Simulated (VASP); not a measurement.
# SnO (P4/nmm) in VASP: a series of runs

SnO is run at these levels: PBE+D3(BJ); tasks: single point.

Everything below comes from runs of VASP 6.6.1. Logs are shortened: lines on timing, memory, paths and dates and some standing lists are left out, and cuts for length are marked.

## 1. The cell of the first run

The structure is tetragonal, space group P4/nmm (No. 129). The conventional cell has a = 3.837 Å, b = 3.837 Å, c = 4.762 Å, α = 90.00°, β = 90.00°, γ = 90.00°. Within 3.0 Å of Sn (site symmetry 4mm) lie 4 O at 2.24 Å. Within 3.0 Å of O (site symmetry -4m2) lie 4 Sn at 2.24 Å and 4 O at 2.71 Å.

## 2. Single point, PBE+D3(BJ)

File INCAR:

```
PREC = Accurate
ENCUT = 520
EDIFF = 1E-6
ISMEAR = 0
SIGMA = 0.15
LREAL = F
LASPH = T
NELM = 80
ALGO = Normal
ISIF = 2
LWAVE = F
LCHARG = T
GGA = PE
IVDW = 12
LELF = T
LVHAR = T
NBANDS = 28
```

File KPOINTS:

```
regular mesh
0
Gamma
  12 12 10
```

File POSCAR:

```
SnO
1.0
    3.8370963224      0.0000000000      0.0000000000
    0.0000000000      3.8370963224      0.0000000000
    0.0000000000      0.0000000000      4.7621285948
Sn O
2 2
Direct
    0.0000000000      0.5000000000      0.2432422113
    0.5000000000      0.0000000000      0.7567577887
    0.0000000000      0.0000000000      0.0000000000
    0.5000000000      0.5000000000      0.0000000000
```

Potentials or basis: VASP PAW PBE potentials, release 64 (Sn_d, O).

The run is started by

```
$ cat potpaw_PBE.64/Sn_d/POTCAR potpaw_PBE.64/O/POTCAR > POTCAR
$ mpirun -np 1 vasp_std > vasp.out
```

OUTCAR:

```text
PREC = Accurate
   ENCUT = 520
   EDIFF = 1E-6
   ISMEAR = 0
   LREAL = F
   LASPH = T
   NELM = 80
   ISIF = 2
   GGA = PE
   IVDW = 12
 IVDW          = 12

 ion  position               nearest neighbor table
   1  0.000  0.500  0.243-   3 2.24   4 2.24   3 2.24   4 2.24   2 3.57   2 3.57   2 3.57   2 3.57
                             2 3.65   2 3.65   2 3.65   2 3.65
   2  0.500  0.000  0.757-   3 2.24   4 2.24   4 2.24   3 2.24   1 3.57   1 3.57   1 3.57   1 3.57
                             1 3.65   1 3.65   1 3.65   1 3.65
   3  0.000  0.000  0.000-   1 2.24   2 2.24   1 2.24   2 2.24
   4  0.500  0.500  0.000-   1 2.24   2 2.24   2 2.24   1 2.24

  LATTYP: Found a simple tetragonal cell.
 ALAT       =     3.8370963224
 C/A-ratio  =     1.2410761145

  Lattice vectors:

 A1 = (   3.8370963224,   0.0000000000,   0.0000000000)
 A2 = (   0.0000000000,   3.8370963224,   0.0000000000)
 A3 = (   0.0000000000,   0.0000000000,   4.7621285948)

Analysis of symmetry for initial positions (statically):
=====================================================================
 Subroutine PRICEL returns:
 Original cell was already a primitive cell.

 Routine SETGRP: Setting up the symmetry group for a
 simple tetragonal supercell.

 Subroutine GETGRP returns: Found 16 space group operations
 (whereof  8 operations were pure point group operations)
 out of a pool of 16 trial point group operations.

The static configuration has the point symmetry D_2d.
 The point group associated with its full space group is D_4h.

Analysis of symmetry for dynamics (positions and initial velocities):
=====================================================================
 Subroutine PRICEL returns:
 Original cell was already a primitive cell.

 Routine SETGRP: Setting up the symmetry group for a
 simple tetragonal supercell.

 Subroutine GETGRP returns: Found 16 space group operations
 (whereof  8 operations were pure point group operations)
 out of a pool of 16 trial point group operations.

The dynamic configuration has the point symmetry D_2d.
 The point group associated with its full space group is D_4h.

 Subroutine INISYM returns: Found 16 space group operations
 (whereof  8 operations are pure point group operations),
 and found     1 'primitive' translations

----------------------------------------------------------------------------------------

                                     Primitive cell

  volume of cell :      70.1143

  direct lattice vectors                    reciprocal lattice vectors
     3.837096322  0.000000000  0.000000000     0.260613734  0.000000000  0.000000000
     0.000000000  3.837096322  0.000000000     0.000000000  0.260613734  0.000000000
     0.000000000  0.000000000  4.762128595     0.000000000  0.000000000  0.209990129

  length of vectors
     3.837096322  3.837096322  4.762128595     0.260613734  0.260613734  0.209990129

  position of ions in fractional coordinates (direct lattice)
     0.000000000  0.500000000  0.243242211
     0.500000000  0.000000000  0.756757789
     0.000000000  0.000000000  0.000000000
     0.500000000  0.500000000  0.000000000

  ion indices of the primitive-cell ions
   primitive index   ion index
                 1           1
                 2           2
                 3           3
                 4           4

----------------------------------------------------------------------------------------

 KPOINTS: regular mesh

Automatic generation of k-mesh.
 Grid dimensions read from file:
 generate k-points for:   12   12   10

 Generating k-lattice:

  Cartesian coordinates                     Fractional coordinates (reciprocal lattice)
     0.021717811  0.000000000  0.000000000     0.083333333  0.000000000  0.000000000
     0.000000000  0.021717811  0.000000000     0.000000000  0.083333333  0.000000000
     0.000000000  0.000000000  0.020999013     0.000000000  0.000000000  0.100000000

  Length of vectors
     0.021717811  0.021717811  0.020999013

  Shift w.r.t. Gamma in fractional coordinates (k-lattice)
     0.000000000  0.000000000  0.000000000

 Subroutine IBZKPT returns following result:
 ===========================================

 Found    168 irreducible k-points:

 Following reciprocal coordinates:
            Coordinates               Weight
  0.000000  0.000000  0.000000      1.000000
  0.083333  0.000000  0.000000      4.000000
  0.166667  0.000000  0.000000      4.000000
  0.250000  0.000000  0.000000      4.000000
  0.333333  0.000000  0.000000      4.000000
  0.416667  0.000000  0.000000      4.000000
[... 16 lines left out ...]
  0.333333  0.333333  0.000000      4.000000
  0.416667  0.333333  0.000000      8.000000
 [... further k-points ...]
   k-points           NKPTS =    168   k-points in BZ     NKDIM =    168   number of bands    NBANDS=     28
   number of dos      NEDOS =    301   number of ions     NIONS =      4
   total plane-waves  NPLWV =  32400
   dimension x,y,z NGX =    30 NGY =   30 NGZ =   36
   dimension x,y,z NGXF=    60 NGYF=   60 NGZF=   72
   ions per type =               2   2
   NGX,Y,Z   is equivalent  to a cutoff of  13.00, 13.00, 12.57 a.u.
   NGXF,Y,Z  is equivalent  to a cutoff of  26.00, 26.00, 25.14 a.u.
 SYSTEM =  unknown system
   PREC   = accura    normal or accurate (medium, high low for compatibility)
   ISTART =      0    job   : 0-new  1-cont  2-samecut
   ICHARG =      2    charge: 1-file 2-atom 10-const
   ISPIN  =      1    spin polarized calculation?
   LNONCOLLINEAR =      F non collinear calculations
   LSORBIT =      F    spin-orbit coupling
   LASPH  =      T    aspherical Exc in radial PAW
   ENCUT  =  520.0 eV  38.22 Ry    6.18 a.u.   7.13  7.13  8.85*2*pi/ulx,y,z
   NELM   =     80;   NELMIN=  2; NELMDL= -5     # of ELM steps
   EDIFF  = 0.1E-05   stopping-criterion for ELM
   LREAL  =      F    real-space projection
   EDIFFG = 0.1E-04   stopping-criterion for IOM
   NSW    =      0    number of steps for IOM
   IBRION =     -1    ionic relax: 0-MD 1-quasi-New 2-CG
   NFREE  =      0    steps in history (QN), initial steepest desc. (CG)
   ISIF   =      2    stress and relaxation
   ISYM   =      2    0-nonsym 1-usesym 2-fastsym
   POTIM  = 0.5000    time-step for ionic-motion
   TEBEG  =    0.0;   TEEND  =   0.0 temperature during run
   PSTRESS=    0.0 pullay stress
   NELECT =      40.0000    total number of electrons
   NUPDOWN=      -1.0000    fix difference up-down
   EMIN   =  10.00;   EMAX   =-10.00  energy-range for DOS
   EFERMI =   0.00;   METHOD = LEGACY
   ISMEAR =     0;   SIGMA  =   0.15  broadening in eV -4-tet -1-fermi 0-gaus
   EFERMI_NEDOS =   21; number of points for ismear=-14 and -15
   IALGO  =     38    algorithm
   IMIX   =      4    mixing-type and parameters
     AMIX     =   0.40;   BMIX     =  1.00
     AMIX_MAG =   1.60;   BMIX_MAG =  1.00
  volume/ion in A,a.u.               =      17.53       118.29
  Fermi-wavevector in a.u.,A,eV,Ry     =   1.357769  2.565812 25.082850  1.843537
  Thomas-Fermi vector in A             =   2.484660
   LORBIT       =      0    0 simple, 1 ext, 2 COOP (PROOUT), +10 PAW based schemes
   GGA     = PE    functional components
   LHFCALC =     F    Hartree Fock is set to
   AEXX    =    0.0000 exact exchange contribution
   IVDW    =    12    specifies the selected vdW correction
   LEPSILON=     F    determine dielectric tensor
   LRPA    =     F    only Hartree local field effects (RPA)
 non-spin polarized calculation
 Gauss-broadening in eV      SIGMA  =   0.15
  energy-cutoff  :      520.00
  volume of cell :       70.11
 maximum number of plane-waves:      1912
 NGX is ok and might be reduce to    30
   NGX = 15   NGY = 15   NGZ = 17

 number of electron      40.0000014 magnetization

 Free energy of the ion-electron system (eV)
  ---------------------------------------------------
  ext. energy  EPLUGINS =         0.00000000
  ---------------------------------------------------
  free energy    TOTEN  =       -22.69027767 eV

  energy without entropy =      -22.68910885  energy(sigma->0) =      -22.68969326

 E-fermi :   7.1910     XC(G=0): -10.2733

 val. band max:        7.0933261683   @ k =   0.5000   0.5000   0.0000
 cond. band min:       7.2546715582   @ k =   0.5000   0.5000   0.1000
 fundamental gap:      0.1613453899
 Fermi energy:         7.1910415646

 k-point     1 :       0.0000    0.0000    0.0000
  band No.  band energies     occupation
      1     -14.8397      2.00000
      2     -14.4471      2.00000
      3     -14.4471      2.00000
      4     -14.4379      2.00000
      5     -14.4077      2.00000
      6     -14.3993      2.00000
[... 20 lines left out ...]
     27      13.7656      0.00000
     28      14.1755      0.00000

 k-point     2 :       0.0833    0.0000    0.0000
  band No.  band energies     occupation
      1     -14.8357      2.00000
      2     -14.4459      2.00000
      3     -14.4453      2.00000
      4     -14.4366      2.00000
      5     -14.4080      2.00000
      6     -14.3968      2.00000
[... 20 lines left out ...]
     27      13.8835      0.00000
     28      14.7294      0.00000

 k-point     3 :       0.1667    0.0000    0.0000
  band No.  band energies     occupation
      1     -14.8242      2.00000
      2     -14.4484      2.00000
      3     -14.4421      2.00000
      4     -14.4398      2.00000
      5     -14.4086      2.00000
      6     -14.4042      2.00000
[... 20 lines left out ...]
     27      14.0161      0.00000
     28      15.9664      0.00000

 k-point     4 :       0.2500    0.0000    0.0000
  band No.  band energies     occupation
      1     -14.8060      2.00000
      2     -14.5115      2.00000
      3     -14.4356      2.00000
      4     -14.4317      2.00000
      5     -14.4091      2.00000
      6     -14.4078      2.00000
[... 578 lines left out ...]
     27      15.0017      0.00000
     28      15.0017      0.00000

 k-point    23 :       0.3333    0.3333    0.0000
  band No.  band energies     occupation
      1     -14.7828      2.00000
      2     -14.7022      2.00000
      3     -14.4202      2.00000
      4     -14.4175      2.00000
      5     -14.4114      2.00000
      6     -14.3970      2.00000
[... 20 lines left out ...]
     27      14.3008      0.00000
     28      15.4013      0.00000

 k-point    24 :       0.4167    0.3333    0.0000
  band No.  band energies     occupation
      1     -14.7770      2.00000
      2     -14.7372      2.00000
      3     -14.4197      2.00000
      4     -14.4164      2.00000
      5     -14.4071      2.00000
      6     -14.3937      2.00000
[... 20 lines left out ...]
     27      14.6317      0.00000
     28      15.0493      0.00000

 [... further k-points ...]

------------------------ aborting loop because EDIFF is reached ----------------------------------------

 Edisp (eV)   -0.93872

 E8    (eV) :    -0.4073

  FORCE on cell =-STRESS in cart. coord.  units (eV):
  Direction    XX          YY          ZZ          XY          YZ          ZX
  --------------------------------------------------------------------------------------
  -------------------------------------------------------------------------------------
  Total       0.08528     0.08528     0.09419     0.00000    -0.00000     0.00000
  in kB       1.94878     1.94878     2.15227     0.00000    -0.00000     0.00000
  external pressure =        2.02 kB  Pullay stress =        0.00 kB

 VOLUME and BASIS-vectors are now :
 -----------------------------------------------------------------------------
  energy-cutoff  :      520.00
  volume of cell :       70.11
      direct lattice vectors                 reciprocal lattice vectors
     3.837096322  0.000000000  0.000000000     0.260613734  0.000000000  0.000000000
     0.000000000  3.837096322  0.000000000     0.000000000  0.260613734  0.000000000
     0.000000000  0.000000000  4.762128595     0.000000000  0.000000000  0.209990129

 POSITION                                       TOTAL-FORCE (eV/Angst)
 -----------------------------------------------------------------------------------
      0.00000      1.91855      1.15835        -0.000000      0.000000      0.085223
      1.91855      0.00000      3.60378         0.000000     -0.000000     -0.085223
      0.00000      0.00000      0.00000         0.000000      0.000000      0.000000
      1.91855      1.91855      0.00000         0.000000     -0.000000      0.000000
 -----------------------------------------------------------------------------------
    total drift:                                0.000000      0.000000     -0.000000

  FREE ENERGIE OF THE ION-ELECTRON SYSTEM (eV)
  ---------------------------------------------------
  free  energy   TOTEN  =       -23.6289992631 eV

  energy  without entropy=      -23.6278304477  energy(sigma->0) =      -23.62841486
```

It took 3.1 min on 1 thread of AMD EPYC 9R45 (Zen 5), shared host; peak memory 0.35 GiB.

Results:

```
Free energy                : -23.6290 eV
Pressure                   : 0.2 GPa
Largest force              : 0.085 eV/Å
Dispersion energy per atom : -0.235 eV
```

Forces on the atoms (eV/Å):
```
Sn   0.000  0.000  0.085
Sn   0.000  0.000 -0.085
O    0.000  0.000  0.000
O    0.000  0.000  0.000
```

Caveat: spin-orbit coupling is left out, which moves the levels of the heavy elements; pairwise dispersion overbinds metals, which lowers pressure and volume.

## 3. Single point, PBE+D3(BJ)

File INCAR:

```
SYSTEM = SnO
PREC = Accurate
ENCUT = 520
EDIFF = 1E-7
ISMEAR = 0
SIGMA = 0.15
LREAL = .FALSE.
LASPH = .TRUE.
NELM = 60
ALGO = Normal
ISIF = 2
LWAVE = .FALSE.
LCHARG = .FALSE.
GGA = PE
IVDW = 12
NBANDS = 28
```

File KPOINTS:

```
regular mesh
0
G
  10 10 8
  0 0 0
```

File POSCAR:

```
SnO
1.0
    3.8370962941      0.0000000000      0.0000000000
    0.0000000000      3.8370962941      0.0000000000
    0.0000000000      0.0000000000      4.7621297486
Sn O
2 2
Direct
    0.0000000000      0.5000000000      0.2432421493
    0.5000000000      0.0000000000      0.7567578507
    0.0000000000      0.0000000000      0.0000000000
    0.5000000000      0.5000000000      0.0000000000
```

Potentials or basis: VASP PAW PBE potentials, release 64 (Sn_d, O).

The run is started by

```
$ cat potpaw_PBE.64/Sn_d/POTCAR potpaw_PBE.64/O/POTCAR > POTCAR
$ mpirun -np 1 vasp_std > vasp.out
```

Wall time 80 s (1 thread of Intel Xeon 6975P-C (Granite Rapids), shared host); peak memory 0.29 GiB.

The run converged. Its results:

```
Free energy                : -23.6292 eV
Pressure                   : 0.2 GPa
Largest force              : 0.087 eV/Å
Dispersion energy per atom : -0.235 eV
```

Forces on the atoms (eV/Å):
```
Sn   0.000  0.000  0.087
Sn   0.000  0.000 -0.087
O    0.000  0.000  0.000
O    0.000  0.000  0.000
```

Levels at points of the mesh, in eV from the Fermi level:
```csv
k point,band 18,band 19,band 20,band 21,band 22,band 23
"(0.00, 0.00, 0.00)",-3.15,-3.15,-0.10,2.06,4.44,4.44
"(0.50, 0.00, 0.00)",-4.79,-2.76,-2.76,3.19,3.19,5.71
"(0.50, 0.50, 0.00)",-2.50,-1.95,-1.95,-0.09,-0.09,4.45
"(0.00, 0.00, 0.50)",-3.17,-3.11,-2.18,1.62,2.73,2.73
"(0.50, 0.00, 0.50)",-4.74,-1.77,-1.77,2.60,2.60,5.18
"(0.50, 0.50, 0.50)",-2.83,-2.50,-2.50,2.25,2.25,4.12
```

Caveat: spin-orbit coupling is left out, which moves the levels of the heavy elements; pairwise dispersion overbinds metals, which lowers pressure and volume.

## 4. Single point, PBE+D3(BJ)

File INCAR:

```
SYSTEM = SnO
PREC = Accurate
ENCUT = 520
EDIFF = 1E-7
ISMEAR = 0
SIGMA = 0.1
LREAL = .False.
LASPH = .True.
NELM = 60
ALGO = Normal
ISIF = 2
LWAVE = .False.
LCHARG = .False.
GGA = PE
IVDW = 12
NBANDS = 28
```

File KPOINTS:

```
Automatic mesh
0
Gamma
  12 12 10
  0 0 0
```

File POSCAR:

```
SnO
1.0
    3.8370962910      0.0000000000      0.0000000000
    0.0000000000      3.8370962910      0.0000000000
    0.0000000000      0.0000000000      4.7621297975
Sn O
2 2
Direct
    0.0000000000      0.5000000000      0.2432421468
    0.5000000000      0.0000000000      0.7567578532
    0.0000000000      0.0000000000      0.0000000000
    0.5000000000      0.5000000000      0.0000000000
```

The run is started by

```
$ cat potpaw_PBE.64/Sn_d/POTCAR potpaw_PBE.64/O/POTCAR > POTCAR
$ mpirun -np 1 vasp_std > vasp.out
```

It took 7.4 min on 1 thread of AMD EPYC 7R13, shared host; peak memory 0.35 GiB.

The run converged. Its results:

| Quantity | Value |
| --- | --- |
| Free energy | -23.6287 eV |
| Pressure | 0.2 GPa |
| Largest force | 0.082 eV/Å |
| Dispersion energy per atom | -0.235 eV |

Forces on the atoms (eV/Å):
```
Sn   0.000  0.000  0.082
Sn   0.000  0.000 -0.082
O    0.000  0.000  0.000
O    0.000  0.000  0.000
```

Levels at points of the mesh, in eV from the Fermi level:
```tsv
k point	band 16	band 17	band 18	band 19	band 20	band 21	band 22	band 23	band 24	band 25
(0.00, 0.00, 0.00)	-6.17	-3.41	-3.12	-3.12	-0.08	2.08	4.46	4.46	4.60	5.79
(0.50, 0.00, 0.00)	-4.89	-4.76	-4.76	-2.74	-2.74	3.21	3.21	5.73	5.73	6.05
(0.50, 0.50, 0.00)	-5.00	-2.47	-2.47	-1.92	-1.92	-0.07	-0.07	4.48	4.48	7.37
(0.00, 0.00, 0.50)	-3.50	-3.14	-3.14	-3.08	-2.15	1.65	2.76	2.76	3.50	8.05
(0.50, 0.00, 0.50)	-5.41	-4.72	-4.72	-1.74	-1.74	2.62	2.62	5.21	5.21	6.67
(0.50, 0.50, 0.50)	-5.53	-2.80	-2.80	-2.47	-2.47	2.27	2.27	4.15	4.15	5.54
```

Caveat: spin-orbit coupling is left out, which moves the levels of the heavy elements; pairwise dispersion overbinds metals, which lowers pressure and volume.

## 5. Overview

```tsv
k mesh	smearing	pressure (GPa)	largest force (eV/Å)
12 × 12 × 10	gaussian 0.15 eV	0.2	0.09
10 × 10 × 8	gaussian 0.15 eV	0.2	0.09
12 × 12 × 10	gaussian 0.1 eV	0.2	0.08
```

Alike in all rows: task single point; level PBE+D3(BJ); potentials or basis VASP PAW PBE potentials, release 64 (Sn_d, O); no spin polarisation; cell a = 3.837, b = 3.837, c = 4.762 Å, 4 atoms; cutoff (eV) 520.

Caveats: spin-orbit coupling is left out, which moves the levels of the heavy elements; pairwise dispersion overbinds metals, which lowers pressure and volume.

Absolute energies hang on the potentials; compare differences alone.
